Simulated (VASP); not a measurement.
# BeTe: relaxation of the atoms with PBEsol

Crystal: BeTe.

```xyz
2
Lattice="-0.0144 2.7889 2.8133 2.7889 -0.0144 2.8133 2.7745 2.7745 0.0000" Properties=species:S:1:pos:R:3 pbc="T T T"
Be    0.0000    0.0000   -0.0038
Te    1.3873    1.3873    1.4104
```

This cell differs from its parent crystal: strained cell.

* Program: VASP 6.6.1
* Task: relaxation of the atoms
* Functional: PBEsol
* Potentials or basis: VASP PAW PBE potentials, release 64 (Be, Te)
* Cutoff: 520 eV
* k mesh: 8 × 8 × 8
* Occupations: gaussian, width 0.02 eV
* Spin: no spin polarisation
* Dipole correction: no
* Further INCAR settings: ALGO = Normal; EDIFF = 1e-07; IBRION = 2; EDIFFG = -0.002; NSW = 60

```json
{"Pressure after relaxing": "0.6 GPa", "Band gap on the k mesh": "1.72 eV (least direct gap 3.46 eV)"}
```

Stress tensor (GPa, compression positive):
```
0.79 0.54 0.00
0.54 0.79 0.00
0.00 0.00 0.25
```

Final structure:
```yaml
crystal:
  lattice:
    - [-0.01436, 2.78888, 2.81328]
    - [2.78888, -0.01436, 2.81328]
    - [2.77452, 2.77452, 0.00000]
  atoms:
    - { symbol: Be, position: [0.99933, 0.99933, 0.00067] }
    - { symbol: Te, position: [0.25067, 0.25067, 0.24933] }
```

Levels at points of the mesh, in eV from the valence-band top:
| k point | band 1 | band 2 | band 3 | band 4 | band 5 | band 6 | band 7 | band 8 |
| --- | --- | --- | --- | --- | --- | --- | --- | --- |
| (0.00, 0.00, 0.00) | -12.53 | -0.09 | -0.09 | 0.00 | 3.47 | 3.51 | 3.57 | 3.84 |
| (0.50, 0.00, 0.00) | -11.15 | -5.77 | -1.26 | -1.15 | 3.06 | 4.47 | 4.55 | 7.63 |
| (0.50, 0.50, 0.00) | -10.64 | -5.33 | -2.82 | -2.69 | 1.78 | 2.58 | 9.74 | 9.80 |
| (0.00, 0.00, 0.50) | -11.11 | -5.76 | -1.28 | -1.23 | 2.98 | 4.45 | 4.48 | 7.57 |
| (0.50, 0.00, 0.50) | -10.60 | -5.28 | -2.82 | -2.81 | 1.72 | 2.50 | 9.75 | 9.79 |

It took 47 s on 1 thread of Oxide Virtual Turin-like Processor (shared host), peak memory 0.16 GiB.

Caveat: the cell differs from its parent crystal (strained cell); the PAW data sets were made with another functional, which shifts forces and pressure a little; spin-orbit coupling is left out, which moves the levels of the heavy elements. A k mesh can miss the band edges.
